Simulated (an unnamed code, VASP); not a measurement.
**One calculation of Hg, two programs**

The input INCAR:

```
PREC     = Accurate       # precision mode
ENCUT    = 410            # plane-wave cutoff, eV
EDIFF    = 1E-8           # SCF threshold, eV
ISMEAR   = -1             # smearing method
SIGMA    = 0.05           # smearing width, eV
LREAL    = False          # projectors in reciprocal space
LASPH    = True           # aspherical terms in the spheres
NELM     = 120            # most SCF steps
ALGO     = Normal         # electronic algorithm
ISIF     = 2              # what is computed and relaxed
LWAVE    = False          # write WAVECAR
LCHARG   = False          # write CHGCAR
GGA      = PS             # functional
LEFG     = True         
NBANDS   = 37             # bands
GGA_COMPAT= False
```

Contents of KPOINTS:

```
Automatic mesh
0
Gamma
  8 8 9
```

Contents of POSCAR:

```
Hg
1.0
    4.5400020208      0.0000000000      0.0000000000
   -2.2700010104      3.9317570832      0.0000000000
    0.0000000000      0.0000000000      3.8700000000
Hg
3
Direct
    0.3333333333      0.6666666667      0.5000000000
    0.0000000000      0.0000000000      0.0000000000
    0.6666666667      0.3333333333      0.5000000000
```

Input for the unnamed code:

```yaml
crystal:
  lattice:
    - [4.5400020208, 0.0, 0.0]
    - [-2.2700010104, 3.9317570832, 0.0]
    - [0.0, 0.0, 3.87]
  atoms:
    - { symbol: Hg, position: [0.3333333333, 0.6666666667, 0.5] }
    - { symbol: Hg, position: [0.0, 0.0, 0.0] }
    - { symbol: Hg, position: [0.6666666667, 0.3333333333, 0.5] }
kpoints:
  mp_grid: { grid: [8, 8, 9] }
  band_path:
    path:
      - [0.0, 0.0, 0.0]
      - [0.5, 0.0, 0.0]
      - [0.3333333333, 0.3333333333, 0.0]
      - [0.0, 0.0, 0.0]
      - [0.0, 0.0, 0.5]
      - [0.5, 0.0, 0.5]
      - [0.3333333333, 0.3333333333, 0.5]
      - [0.0, 0.0, 0.5]
      - [0.5, 0.0, 0.5]
    npoints: 14
scf:
  occupations: { method: fermi_dirac, width: 0.05 }
hamiltonian:
  xc: pbesol
  pseudopotentials: { kind: paw }
output:
  forces: true
  stress: true
  eigenvalues: true
  efg: { contact_densities: true }
  populations: true
  bader: true
  dos: { projected: true, de: 0.2, e_range: [-14, 8] }
  write_density: true
  write_potential: true
  elf: true
  volumetric_format: npy
```

Alike in both runs: task electric field gradients; functional PBEsol; k mesh 8 × 8 × 9; occupations fermi-dirac, width 0.05 eV; no spin polarisation.

|  | VASP | unnamed code |
| --- | --- | --- |
| version | VASP 6.6.1 | unnamed code |
| potentials or method | VASP PAW PBE potentials, release 64 (Hg_sv_GW) | PAW with the unnamed code's default frozen-core files, scalar-relativistic |
| plane-wave cutoff (eV) | 410 | 420 |
| valence electrons in the cell | 60 | 60 |

The unnamed code gave:

| Item | Value |
| --- | --- |
| size of Vzz on the site where it differs most (V/Å²) | 259.0 |

Estimate VASP's values.

size of Vzz on the site where it differs most (V/Å²): 287.0.

VASP's potentials were made for PBE, not for PBEsol. The functional is the same, so the differences come from potentials, cutoffs and numerics.

Spin-orbit coupling is off throughout.

Cost of the runs:

- unnamed code: 31 s of wall time on 1 thread of an Arm Neoverse V1, started by `dft run input.yaml --threads 1 --pin off --max-ram 4096MiB --backend cpu --events-out ev --progress --plain --runs-dir out`.

Each time is that of a single run on a shared host, so it is rough. A time includes anything else that the run computed. The unnamed code was a development build.
